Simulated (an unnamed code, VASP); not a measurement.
BiO in VASP and in the unnamed code

File INCAR:

```
SYSTEM = BiO
ALGO = Normal ; EDIFF = 1E-6
ENCUT = 600 ; GGA = RE
GGA_COMPAT = .FALSE. ; ISIF = 2
ISMEAR = 0 ; LASPH = .TRUE.
LCHARG = .FALSE. ; LREAL = .FALSE.
LWAVE = .FALSE. ; NBANDS = 18
NELM = 120 ; PREC = Accurate
SIGMA = 0.1
```

The input KPOINTS:

```
k-points
0
G
  6 6 6
  0 0 0
```

POSCAR

```
BiO
1.0
    1.9998985427      1.1546419620      3.1223286876
   -1.9998985427      1.1546419620      3.1223286876
    0.0000000000     -2.3092839240      3.1223286876
Bi O
1 1
Direct
    0.0072720000      0.0072720000      0.0072720000
    0.2677280000      0.2677280000      0.2677280000
```

Input for the unnamed code:

```yaml
crystal:
  lattice:
    - [1.9998985427, 1.154641962, 3.1223286876]
    - [-1.9998985427, 1.154641962, 3.1223286876]
    - [0.0, -2.309283924, 3.1223286876]
  atoms:
    - { symbol: Bi, position: [0.007272, 0.007272, 0.007272] }
    - { symbol: O, position: [0.267728, 0.267728, 0.267728] }
basis:
  ecutwfc: 420
kpoints:
  mp_grid: { grid: [6, 6, 6] }
hamiltonian:
  xc: revpbe
scf:
  occupations: { method: gaussian, width: 0.1 }
output:
  forces: true
  stress: true
  eigenvalues: true
```

Alike in both runs: task single point; functional revPBE; k mesh 6 × 6 × 6; occupations gaussian, width 0.1 eV; no spin polarisation.

|  | VASP | unnamed code |
| --- | --- | --- |
| version | VASP 6.6.1 | unnamed code |
| potentials or method | VASP PAW PBE potentials, release 64 (Bi_d, O), cutoff 600 eV | scalar-relativistic, plane waves, PAW |
| valence electrons in the cell | 21 | 21 |

The unnamed code gave:

* gap on the k mesh at the Fermi level (eV): none
* pressure (GPa): 2.0
* traceless stress, the component that is largest in VASP (GPa): -0.16
* rms of the force components (eV/Å): 0.024

Estimate VASP's values.

gap on the k mesh at the Fermi level (eV): none; pressure (GPa): 2.0; traceless stress, the component that is largest in VASP (GPa): -0.17; rms of the force components (eV/Å): 0.025.

VASP's potentials were made for PBE, not for revPBE. Atom by atom the forces differ by 0.001 eV/Å (rms over components). A gap of «none» marks a metal or a gap that the smearing closes. With one functional, cell and mesh, what is left measures potentials, basis and numerics.

Spin-orbit coupling is off throughout.

Run times:

|  | VASP | unnamed code |
| --- | --- | --- |
| wall time | not given | 5.2 s |
| run on | 1 core | 1 thread |
| processor | Intel Xeon Platinum 8259CL (Skylake/Cascade Lake) | not recorded |
| launch command | `mpirun -np 1 vasp_std > vasp.out` | `dft run input.yaml --threads 1 --pin off --max-ram 1331MiB --backend cpu --events-out ev --progress --plain --runs-dir out` |

Each time is that of a single run on a shared host, so it is rough. A run may also have computed things that aren't shown. The unnamed code was a development build. These times show the scale of the cost.
